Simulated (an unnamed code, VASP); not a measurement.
# One calculation of MgSe, two programs

```xyz
4
Lattice="4.2770 0.0000 0.0000 -2.1385 3.7040 0.0000 0.0000 0.0000 6.9064" Properties=species:S:1:pos:R:3 pbc="T T T"
Mg    2.1385    1.2347    3.4416
Mg    0.0000    2.4693    6.8948
Se    2.1385    1.2347    6.0548
Se    0.0000    2.4693    2.6016
```

Change from the starting cell: volume scaled by 1.04.

Alike in both runs: task single point; functional PBEsol; k mesh 7 × 7 × 4; occupations fermi-dirac, width 0.01 eV; no spin polarisation.

|  | VASP | unnamed code |
| --- | --- | --- |
| version | VASP 6.6.1 | unnamed code |
| potentials or method | VASP PAW PBE potentials, release 64 (Mg, Se), cutoff 600 eV | all-electron LAPW, scalar-relativistic |

|  | VASP | unnamed code | unnamed code less VASP |
| --- | --- | --- | --- |
| gap on the k mesh at the Fermi level (eV) | 2.36 | 2.36 | -0.001 |
| pressure (GPa) | -1.9 | -1.9 | 0.00 |
| rms of the force components (eV/Å) | 0.005 | 0.005 | +0.0001 |

VASP's potentials were made for PBE, not for PBEsol. Atom by atom the forces differ by 0.000 eV/Å (rms over components). The unnamed code ran all-electron here, and VASP with PAW potentials.

Time and hardware:

|  | VASP | unnamed code |
| --- | --- | --- |
| wall time | not given | 62 s |
| run on | 1 core | 1 thread |
| processor | Intel Xeon Platinum 8488C (Sapphire Rapids) | Arm Neoverse V1 |
| launch command | `mpirun -np 1 vasp_std > vasp.out` | `dft run input.yaml --threads 1 --pin off --max-ram 6144MiB --backend cpu --events-out ev --progress --plain --runs-dir out` |

Each run was timed once on a host shared with other jobs, which can slow it. A run may also have computed things that aren't shown. The unnamed code was a development build.
